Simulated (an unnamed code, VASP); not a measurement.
# One calculation of Sr, two programs

```
CELL_PARAMETERS angstrom
-2.37901 2.37901 2.37901
2.37901 -2.37901 2.37901
2.37901 2.37901 -2.37901
ATOMIC_POSITIONS crystal
Sr 0.00000 0.00000 0.00000
```

Alike in both runs: functional PBE; k mesh 12 × 12 × 12; occupations fermi-dirac, width 0.05 eV; no spin polarisation.

The unnamed code relaxed the structure, and its values are those at the end. VASP's run is a single point on that final structure, the one shown.

|  | VASP | unnamed code |
| --- | --- | --- |
| version | VASP 6.6.1 | unnamed code |
| potentials or method | VASP PAW PBE potentials, release 64 (Sr_sv) | PAW with the unnamed code's default frozen-core files, scalar-relativistic |
| plane-wave cutoff (eV) | 520 | 420 |
| valence electrons in the cell | 10 | 10 |

```tsv
	VASP	unnamed code	unnamed code less VASP
pressure (GPa)	0.0	0.0	-0.01
```

How long it took:

|  | unnamed code | VASP |
| --- | --- | --- |
| wall time | 11 s | not given |
| run on | 1 thread | 1 core |
| processor | Arm Neoverse N1 | Intel Xeon 8259CL |
| launch command | `dft run input.yaml --threads 1 --pin off --max-ram 3072MiB --backend cpu --events-out ev --progress --plain --runs-dir out` | `mpirun -np 1 vasp_std > vasp.out` |

Each run was timed once on a shared host, so it is rough. The unnamed code's time covers its whole relaxation, of 4 steps. The unnamed code was a development build.
